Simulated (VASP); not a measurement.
A run of VASP 6.6.1 is set up as follows.

INCAR

```
SYSTEM = Pb
PREC     = Accurate       ! precision mode
ENCUT    = 500            ! plane-wave cutoff, eV
EDIFF    = 1E-7           ! SCF threshold, eV
ISMEAR   = -1             ! smearing method
SIGMA    = 0.05           ! smearing width, eV
LREAL    = .FALSE.        ! projectors in reciprocal space
LASPH    = .TRUE.         ! aspherical terms in the spheres
NELM     = 120            ! most SCF steps
ALGO     = Normal         ! electronic algorithm
ISIF     = 8              ! what is computed and relaxed
LWAVE    = .FALSE.        ! write WAVECAR
LCHARG   = .FALSE.        ! write CHGCAR
GGA      = PE             ! functional
IBRION   = 2              ! ionic algorithm
NSW      = 80             ! ionic steps
EDIFFG   = -0.03          ! ionic threshold
GGA_COMPAT= .FALSE.      
NELMIN   = 4
```

The input KPOINTS:

```
regular mesh
0
G
  4 4 4
  0 0 0
```

The input POSCAR:

```
Pb
1.0
    4.9500000000      0.0000000000      0.0000000000
    0.0000000000      4.9500000000      0.0000000000
    0.0000000000      0.0000000000      4.9500000000
Pb
4
Direct
    0.0000000000      0.0000000000      0.0000000000
    0.0000000000      0.5000000000      0.5000000000
    0.5000000000      0.0000000000      0.5000000000
    0.5000000000      0.5000000000      0.0000000000
```

Potentials or basis: VASP PAW PBE potentials, release 64 (Pb_d).

The run is started by

```sh
$ cat potpaw_PBE.64/Pb_d/POTCAR > POTCAR
$ mpirun -np 1 vasp_std > vasp.out
```

Problem. Predict the relaxed volume.

Solution. 31.50 Å³/atom.

Problem. Estimate the space group after relaxing (to 0.1 Å).

Solution. Fm-3m (No. 225).

Final structure:
```
Pb
1.0
     5.01316    0.00000    0.00000
     0.00000    5.01316    0.00000
     0.00000    0.00000    5.01316
Pb
4
Direct
  0.00000 0.00000 0.00000
  0.00000 0.50000 0.50000
  0.50000 0.00000 0.50000
  0.50000 0.50000 0.00000
```

Time and hardware: the PBE cell relaxation behind this (4 atoms in its input) took 94 s of wall time on one MPI rank of Intel Xeon 8481C. The host was shared with other jobs.
